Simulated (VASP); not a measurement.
# Al16HRu16 (a cell with a defect) in VASP: further runs

Al16HRu16 (a cell with a defect) is run at these levels: PBE; tasks: single point.

Everything below comes from runs of VASP 6.6.1. Logs are shortened: lines on timing, memory, paths and dates and some standing lists are left out, and cuts for length are marked.

**1. The cell of the first run**

The cell holds a defect, 33 atoms: a = 8.495 Å, b = 8.495 Å, c = 8.495 Å, α = 60.00°, β = 60.00°, γ = 60.00°.

**2. Single point, PBE**

The input, INCAR:

```
SYSTEM = Al16HRu16
PREC     = Accurate       ! precision mode
ENCUT    = 520            ! plane-wave cutoff, eV
EDIFF    = 1E-6           ! SCF threshold, eV
ISMEAR   = 1              ! smearing method
SIGMA    = 0.1            ! smearing width, eV
LREAL    = Auto         
LASPH    = .TRUE.         ! aspherical terms in the spheres
NELM     = 100            ! most SCF steps
ALGO     = Normal         ! electronic algorithm
ISIF     = 2              ! what is computed and relaxed
LWAVE    = .FALSE.        ! write WAVECAR
LCHARG   = .TRUE.         ! write CHGCAR
GGA      = PE             ! functional
LELF     = .TRUE.         ! ELF
LVHAR    = .TRUE.       
NBANDS   = 158            ! bands
LUSENCCL = .FALSE.
```

The input, KPOINTS:

```
Automatic mesh
0
G
  2 2 2
  0 0 0
```

The input, POSCAR:

```
Al16HRu16
1.0
    0.0000000000      6.0068828200      6.0068828200
    6.0068828200      0.0000000000      6.0068828200
    6.0068828200      6.0068828200      0.0000000000
Al Ru H
16 16 1
Direct
    0.0018104232     -0.0008496920     -0.0004060342
    0.2476160339      0.2450081921      0.2528843238
    0.0051529222      0.0025442481      0.4953446054
    0.2510117219      0.2483492761      0.7503906993
    0.0010211619      0.4992293157     -0.0004529804
    0.2518095567      0.7482710475      0.2496194024
    0.0016645905      0.4993794768      0.4985858872
    0.2511751178      0.7481037394      0.7494515267
    0.5018908459     -0.0016521880     -0.0004610544
    0.7509322448      0.2491367061      0.2496366327
    0.5020543251     -0.0010135873      0.4985721529
    0.7507782547      0.2484977724      0.7494710876
    0.5032285614      0.5006057368     -0.0005928200
    0.7694045545      0.7669798360      0.2273775003
    0.4831785615      0.4807608350      0.5136041592
    0.7495524109      0.7469339147      0.7530831940
    0.1263810237      0.1237803404      0.1248119903
    0.3741799311      0.3715111593      0.3721655752
    0.1264057453      0.1237524557      0.6257509282
    0.3750262103      0.3723566061      0.8792474663
    0.1311362355      0.6215037170      0.1230025659
    0.3840062424      0.8661551517      0.3744330574
    0.1216124938      0.6260368502      0.6254901440
    0.3763001656      0.8738585648      0.8739484617
    0.6241223797      0.1285457072      0.1229804246
    0.8686302291      0.3815304990      0.3744547825
    0.6286567614      0.1190262107      0.6254812375
    0.8765235910      0.3736371371      0.8739731833
    0.6263911105      0.6237671205      0.1287383196
    0.8778017914      0.8751323536      0.3764720518
    0.6263655564      0.6237965035      0.6239438345
    0.8786512336      0.8759831276      0.8676929709
    0.6273968734      0.6227743427      0.4241430333
```

Potentials or basis: VASP PAW PBE potentials, release 64 (Al, Ru_pv, H).

The run is started by

```bash
> cat potpaw_PBE.64/Al/POTCAR potpaw_PBE.64/Ru_pv/POTCAR potpaw_PBE.64/H/POTCAR > POTCAR
> mpirun -np 1 vasp_std > vasp.out
```

OUTCAR:

```text
SYSTEM = Al16HRu16
   PREC = Accurate
   ENCUT = 520
   EDIFF = 1E-6
   ISMEAR = 1
   LREAL = Auto
   LASPH = .TRUE.
   NELM = 100
   ISIF = 2
   GGA = PE

 ion  position               nearest neighbor table
   1  0.002  0.999  1.000-  19 2.59  17 2.60  28 2.60  24 2.60  30 2.61  21 2.62  25 2.62  32 2.62
                            14 2.79   4 2.99   6 3.00  10 3.00  12 3.01   8 3.01
   2  0.248  0.245  0.253-  17 2.57  18 2.58  19 2.59  20 2.59  21 2.61  25 2.61  22 2.63  26 2.63
                             3 2.91   5 3.00   9 3.00   7 3.00  11 3.00  13 3.07
   3  0.005  0.003  0.495-  17 2.57  32 2.58  19 2.59  30 2.59  27 2.61  23 2.61  22 2.63  26 2.63
                             2 2.91  10 3.00   6 3.00  12 3.00   8 3.00  16 3.07
   4  0.251  0.248  0.750-  19 2.59  17 2.60  28 2.60  24 2.60  20 2.61  27 2.62  23 2.62  18 2.62
                            15 2.79   1 2.99   9 3.00   5 3.00   7 3.01  11 3.01
   5  0.001  0.499  1.000-  20 2.59  23 2.59  29 2.60  26 2.60  17 2.60  28 2.61  21 2.61  32 2.61
                            14 2.98  16 2.99   8 3.00   2 3.00   4 3.00  10 3.00
   6  0.252  0.748  0.250-  30 2.59  21 2.59  29 2.60  22 2.60  17 2.60  24 2.61  23 2.61  18 2.61
                            15 2.98  13 2.99   7 3.00   1 3.00   3 3.00   9 3.00
   7  0.002  0.499  0.499-  18 2.58  23 2.59  26 2.60  31 2.60  28 2.60  21 2.61  19 2.61  30 2.61
                             6 3.00   2 3.00   4 3.01  12 3.01  16 3.02  14 3.03
   8  0.251  0.748  0.749-  32 2.58  21 2.59  22 2.60  31 2.60  24 2.60  23 2.61  19 2.61  20 2.61
                             5 3.00   3 3.00   1 3.01  11 3.01  13 3.02  15 3.03
   9  0.502  0.998  1.000-  20 2.59  27 2.59  29 2.60  22 2.60  17 2.60  24 2.61  25 2.61  32 2.61
[... 32 lines left out ...]
                            18 2.96  20 2.96  28 2.99  22 3.02  30 3.05  32 3.05
  26  0.869  0.382  0.374-  33 2.09   5 2.60  10 2.60   7 2.60  12 2.60   2 2.63   3 2.63  14 2.68
                            15 2.68  29 2.93  31 2.95  27 3.02  21 3.02  17 3.05  19 3.06
  27  0.629  0.119  0.625-  15 2.52  16 2.58  11 2.59   9 2.59  12 2.61  10 2.61   3 2.61   4 2.62
                            32 2.96  30 2.96  24 2.99  26 3.02  20 3.05  18 3.05
  28  0.877  0.374  0.874-  13 2.59  16 2.59   1 2.60   4 2.60  12 2.60   7 2.60  10 2.61   5 2.61
                            23 2.99  25 2.99  19 2.99  31 3.00  17 3.01  29 3.03
  29  0.626  0.624  0.129-   9 2.60   6 2.60   5 2.60  10 2.60  13 2.61  16 2.61  15 2.68  14 2.68
                            26 2.93  22 2.93  18 3.03  32 3.03  24 3.03  28 3.03
  30  0.878  0.875  0.376-  14 2.54   3 2.59  10 2.59   6 2.59  11 2.61   7 2.61  16 2.61   1 2.61
                            23 2.96  27 2.96  17 2.99  31 3.02  21 3.05  25 3.05
  31  0.626  0.624  0.624-  33 1.70  11 2.60   8 2.60  12 2.60   7 2.60  13 2.60  16 2.60  15 2.76
                            14 2.76  26 2.95  22 2.95  24 3.00  28 3.00  30 3.02  20 3.02
  32  0.879  0.876  0.868-  14 2.50   3 2.58  12 2.58   8 2.58  16 2.59   5 2.61   9 2.61   1 2.62
                            23 2.96  27 2.96  19 2.98  29 3.03  21 3.05  25 3.05
  33  0.627  0.623  0.424-  31 1.70  14 1.78  15 1.78  26 2.09  22 2.11

  LATTYP: Found a face centered cubic cell.
 ALAT       =    12.0137656400

  Lattice vectors:

 A1 = (   0.0000000000,   6.0068828200,   6.0068828200)
 A2 = (   6.0068828200,   0.0000000000,   6.0068828200)
 A3 = (   6.0068828200,   6.0068828200,   0.0000000000)

Analysis of symmetry for initial positions (statically):
=====================================================================
 Subroutine PRICEL returns:
 Original cell was already a primitive cell.

 Routine SETGRP: Setting up the symmetry group for a
 face centered cubic supercell.

 Subroutine GETGRP returns: Found  1 space group operations
 (whereof  1 operations were pure point group operations)
 out of a pool of 48 trial point group operations.

The static configuration has the point symmetry C_1 .

Analysis of symmetry for dynamics (positions and initial velocities):
=====================================================================
 Subroutine PRICEL returns:
 Original cell was already a primitive cell.

 Routine SETGRP: Setting up the symmetry group for a
 face centered cubic supercell.

 Subroutine GETGRP returns: Found  1 space group operations
 (whereof  1 operations were pure point group operations)
 out of a pool of 48 trial point group operations.

The dynamic configuration has the point symmetry C_1 .

 Subroutine INISYM returns: Found  1 space group operations
 (whereof  1 operations are pure point group operations),
 and found     1 'primitive' translations

----------------------------------------------------------------------------------------

                                     Primitive cell

  volume of cell :     433.4884

  direct lattice vectors                    reciprocal lattice vectors
     0.000000000  6.006882820  6.006882820    -0.083237848  0.083237848  0.083237848
[... 91 lines left out ...]

  Length of vectors
     0.072086091  0.072086091  0.072086091

  Shift w.r.t. Gamma in fractional coordinates (k-lattice)
     0.000000000  0.000000000  0.000000000

 Subroutine IBZKPT returns following result:
 ===========================================

 Found      8 irreducible k-points:

 Following reciprocal coordinates:
            Coordinates               Weight
  0.000000  0.000000  0.000000      1.000000
  0.500000  0.000000  0.000000      1.000000
  0.000000  0.500000  0.000000      1.000000
  0.000000  0.000000  0.500000      1.000000
  0.500000  0.500000  0.500000      1.000000
  0.500000  0.500000  0.000000      1.000000
  0.000000  0.500000  0.500000      1.000000
  0.500000  0.000000  0.500000      1.000000
   k-points           NKPTS =      8   k-points in BZ     NKDIM =      8   number of bands    NBANDS=    158
   number of dos      NEDOS =    301   number of ions     NIONS =     33
   total plane-waves  NPLWV = 262144
   dimension x,y,z NGX =    64 NGY =   64 NGZ =   64
   dimension x,y,z NGXF=   128 NGYF=  128 NGZF=  128
   ions per type =              16  16   1
   NGX,Y,Z   is equivalent  to a cutoff of  12.52, 12.52, 12.52 a.u.
   NGXF,Y,Z  is equivalent  to a cutoff of  25.05, 25.05, 25.05 a.u.
 SYSTEM =  Al16HRu16
   PREC   = accura    normal or accurate (medium, high low for compatibility)
   ISTART =      0    job   : 0-new  1-cont  2-samecut
   ICHARG =      2    charge: 1-file 2-atom 10-const
   ISPIN  =      1    spin polarized calculation?
   LNONCOLLINEAR =      F non collinear calculations
   LSORBIT =      F    spin-orbit coupling
   LASPH  =      T    aspherical Exc in radial PAW
   ENCUT  =  520.0 eV  38.22 Ry    6.18 a.u.  15.80 15.80 15.80*2*pi/ulx,y,z
   NELM   =    100;   NELMIN=  2; NELMDL= -5     # of ELM steps
   EDIFF  = 0.1E-05   stopping-criterion for ELM
   LREAL  =      T    real-space projection
   EDIFFG = 0.1E-04   stopping-criterion for IOM
   NSW    =      0    number of steps for IOM
   IBRION =     -1    ionic relax: 0-MD 1-quasi-New 2-CG
   NFREE  =      0    steps in history (QN), initial steepest desc. (CG)
   ISIF   =      2    stress and relaxation
   ISYM   =      2    0-nonsym 1-usesym 2-fastsym
   POTIM  = 0.5000    time-step for ionic-motion
   TEBEG  =    0.0;   TEEND  =   0.0 temperature during run
   PSTRESS=    0.0 pullay stress
   NELECT =     273.0000    total number of electrons
   NUPDOWN=      -1.0000    fix difference up-down
   EMIN   =  10.00;   EMAX   =-10.00  energy-range for DOS
   EFERMI =   0.00;   METHOD = LEGACY
   ISMEAR =     1;   SIGMA  =   0.10  broadening in eV -4-tet -1-fermi 0-gaus
   EFERMI_NEDOS =   21; number of points for ismear=-14 and -15
   IALGO  =     38    algorithm
   IMIX   =      4    mixing-type and parameters
     AMIX     =   0.40;   BMIX     =  1.00
     AMIX_MAG =   1.60;   BMIX_MAG =  1.00
  volume/ion in A,a.u.               =      13.14        88.65
  Fermi-wavevector in a.u.,A,eV,Ry     =   1.403255  2.651767 26.791561  1.969124
  Thomas-Fermi vector in A             =   2.525935
   LORBIT       =      0    0 simple, 1 ext, 2 COOP (PROOUT), +10 PAW based schemes
   GGA     = PE    functional components
   LHFCALC =     F    Hartree Fock is set to
   AEXX    =    0.0000 exact exchange contribution
   IVDW    =     0    specifies the selected vdW correction
   LEPSILON=     F    determine dielectric tensor
   LRPA    =     F    only Hartree local field effects (RPA)
 non-spin polarized calculation
 Methfessel and Paxton  Order N= 1 SIGMA  =   0.10
  energy-cutoff  :      520.00
  volume of cell :      433.49
 maximum number of plane-waves:     11708
 NGX is ok and might be reduce to    64

 number of electron     273.0000030 magnetization

 Free energy of the ion-electron system (eV)
  ---------------------------------------------------
  ext. energy  EPLUGINS =         0.00000000
  ---------------------------------------------------
  free energy    TOTEN  =      -231.60055883 eV

  energy without entropy =     -231.57933863  energy(sigma->0) =     -231.59348543

 E-fermi :  10.6982     XC(G=0): -12.5241

 val. band max:       10.4270233594   @ k =   0.0000   0.0000   0.5000
 cond. band min:      10.7013688989   @ k =   0.5000   0.0000   0.0000
 fundamental gap:      0.2743455395
 Fermi energy:        10.6981973631

 k-point     1 :       0.0000    0.0000    0.0000
  band No.  band energies     occupation
      1     -31.5416      2.00000
      2     -31.3855      2.00000
      3     -31.3463      2.00000
      4     -31.3279      2.00000
      5     -31.3151      2.00000
      6     -31.3127      2.00000
[... 1197 lines left out ...]
    147      12.6630     -0.00000
    148      12.6864     -0.00000
 [bands above 148 left out]

------------------------ aborting loop because EDIFF is reached ----------------------------------------

  FORCE on cell =-STRESS in cart. coord.  units (eV):
  Direction    XX          YY          ZZ          XY          YZ          ZX
  --------------------------------------------------------------------------------------
  -------------------------------------------------------------------------------------
  Total        1.2704205      1.2539101      6.0713973      1.1377916     -0.0006009     -0.0012917
  in kB        4.6954864      4.6344639     22.4399437      4.2052889     -0.0022211     -0.0047741
  external PRESSURE =      10.5899647 kB  Pullay stress =       0.0000000 kB

 VOLUME and BASIS-vectors are now :
 -----------------------------------------------------------------------------
  energy-cutoff  :      520.00
  volume of cell :      433.49
      direct lattice vectors                 reciprocal lattice vectors
     0.000000000  6.006882820  6.006882820    -0.083237848  0.083237848  0.083237848
     6.006882820  0.000000000  6.006882820     0.083237848 -0.083237848  0.083237848
     6.006882820  6.006882820  0.000000000     0.083237848  0.083237848 -0.083237848

 POSITION                                       TOTAL-FORCE (eV/Angst)
 -----------------------------------------------------------------------------------
     12.00622      6.01532      6.01265         0.000977     -0.001148      0.001646
      2.99078      3.00645      2.95914         0.001558      0.001927      0.004408
      2.99076      3.00643      0.04624         0.001138      0.001682     -0.004361
      5.99931      6.01531      2.99960         0.000536     -0.000863     -0.002205
      9.00297      6.01030      3.00495        -0.000899      0.000674      0.000927
      5.99421      3.01202      6.00737         0.002217     -0.001383     -0.000119
[... 25 lines left out ...]
     10.47406     10.49008     10.53988        -0.004172     -0.003715      0.002737
      6.28871      6.31648      7.50963        -0.026029      0.006435     -0.000371
 -----------------------------------------------------------------------------------
    total drift:                                0.032197     -0.020003     -0.003418

  FREE ENERGIE OF THE ION-ELECTRON SYSTEM (eV)
  ---------------------------------------------------
  free  energy   TOTEN  =      -231.6005588335 eV

  energy  without entropy=     -231.5793386250  energy(sigma->0) =     -231.59348543
```

It took 4.5 min on 1 × NVIDIA H100 80GB with 1 thread of AMD EPYC 7R13 (Zen 3), shared host; peak memory 1.7 GiB.

Results:

```yaml
Free_energy: -231.6006 eV
Pressure: 1.1 GPa
Largest_force: 0.027 eV/Å
Band_gap_on_the_k_mesh: zero (an odd number of electrons rules out a gap without spin polarisation)
```

Forces on the atoms (eV/Å):
```
Al   0.001 -0.001  0.002
Al   0.002  0.002  0.004
Al   0.001  0.002 -0.004
Al   0.001 -0.001 -0.002
Al  -0.001  0.001  0.001
Al   0.002 -0.001  0.000
Al   0.003  0.000  0.000
Al   0.003  0.000  0.000
Al   0.002 -0.001 -0.001
Al  -0.001  0.000  0.000
Al   0.002  0.000  0.000
Al   0.002  0.001  0.000
Al  -0.001 -0.003 -0.006
Al   0.000  0.000 -0.006
Al   0.000  0.000  0.007
Al  -0.002 -0.003  0.006
Ru   0.001 -0.002  0.000
Ru  -0.004 -0.004 -0.003
Ru   0.000 -0.002  0.000
Ru   0.001  0.001 -0.002
Ru  -0.003  0.001  0.003
Ru   0.002  0.000  0.000
Ru   0.001 -0.001 -0.001
Ru   0.002  0.000  0.000
Ru   0.001 -0.001  0.001
Ru   0.003 -0.002  0.000
Ru  -0.003  0.002 -0.002
Ru   0.002  0.001  0.000
Ru   0.001  0.002  0.000
Ru   0.001  0.002  0.002
Ru   0.011  0.007  0.000
Ru  -0.004 -0.004  0.003
H   -0.026  0.006  0.000
```

Caveat: the k points lie up to 0.45 Å⁻¹ apart, too coarse for converged energies and pressures of a metal.

(Continued in part 2 of 2.)

The gap in the log of VASP goes by the Fermi energy; the results here count the filled bands.